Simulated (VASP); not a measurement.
Set up this calculation in VASP 6.6.1, as the native input.

```yaml
Task: single point
Functional: PBEsol
Potentials_or_basis: VASP PAW PBE potentials, release 64 (Cu, I)
Cutoff: 520 eV
k_mesh: 7 × 7 × 7
Occupations: methfessel-paxton, width 0.149 eV
Spin: no spin polarisation
Dipole_correction: no
k_mesh_for_the_DOS: 11 × 11 × 11
Occupations_for_the_DOS: tetrahedron
Further_INCAR_settings: ALGO = Normal; EDIFF = 1e-06; NBANDS = 16
```

Crystal: CuI.

```xyz
2
Lattice="0.0000 3.0370 3.0370 3.0370 0.0000 3.0370 3.0370 3.0370 0.0000" Properties=species:S:1:pos:R:3 pbc="T T T"
Cu    0.0000    0.0000    0.0000
I     1.5185    1.5185    1.5185
```

One way to write it, as run:

POSCAR

```
CuI
1.0
    0.0000000000      3.0369680000      3.0369680000
    3.0369680000      0.0000000000      3.0369680000
    3.0369680000      3.0369680000      0.0000000000
Cu I
1 1
Direct
    0.0000000000      0.0000000000      0.0000000000
    0.2500000000      0.2500000000      0.2500000000
```

INCAR.step1

```
SYSTEM = CuI
ALGO = Normal
EDIFF = 1E-6
ENCUT = 520
GGA = PS
GGA_COMPAT = .FALSE.
ISIF = 2
ISMEAR = 1
LASPH = .TRUE.
LCHARG = .TRUE.
LMAXMIX = 4
LORBIT = 11
LREAL = .FALSE.
LWAVE = .FALSE.
NBANDS = 16
NEDOS = 2001
NELM = 120
PREC = Accurate
SIGMA = 0.149
```

KPOINTS.step1

```
k-points
0
G
  7 7 7
  0 0 0
```

INCAR.step2

```
SYSTEM = CuI
ALGO = Normal
EDIFF = 1E-6
ENCUT = 520
GGA = PS
GGA_COMPAT = .FALSE.
ICHARG = 11
ISIF = 2
ISMEAR = -5
LASPH = .TRUE.
LCHARG = .FALSE.
LMAXMIX = 4
LORBIT = 11
LREAL = .FALSE.
LWAVE = .FALSE.
NBANDS = 16
NEDOS = 2001
NELM = 120
PREC = Accurate
SIGMA = 0.149
```

KPOINTS.step2

```
k-points
0
G
  11 11 11
  0 0 0
```

Potentials or basis: VASP PAW PBE potentials, release 64 (Cu, I).

Command:

```sh
$ cat potpaw_PBE.64/Cu/POTCAR potpaw_PBE.64/I/POTCAR > POTCAR
$ cp INCAR.step1 INCAR
$ cp KPOINTS.step1 KPOINTS
$ mpirun -np 1 vasp_std > vasp.out
$ cp INCAR.step2 INCAR
$ cp KPOINTS.step2 KPOINTS
$ mpirun -np 1 vasp_std > vasp.out
```

Results of the run:

```yaml
Valence_electrons_inside_the_program's_atomic_spheres: Cu 9.92; I 4.28
```

It took 41 s on 1 thread of Intel(R) Xeon(R) Platinum 8375C CPU @ 2.90GHz (Ice Lake) (shared host), peak memory 0.2 GiB.
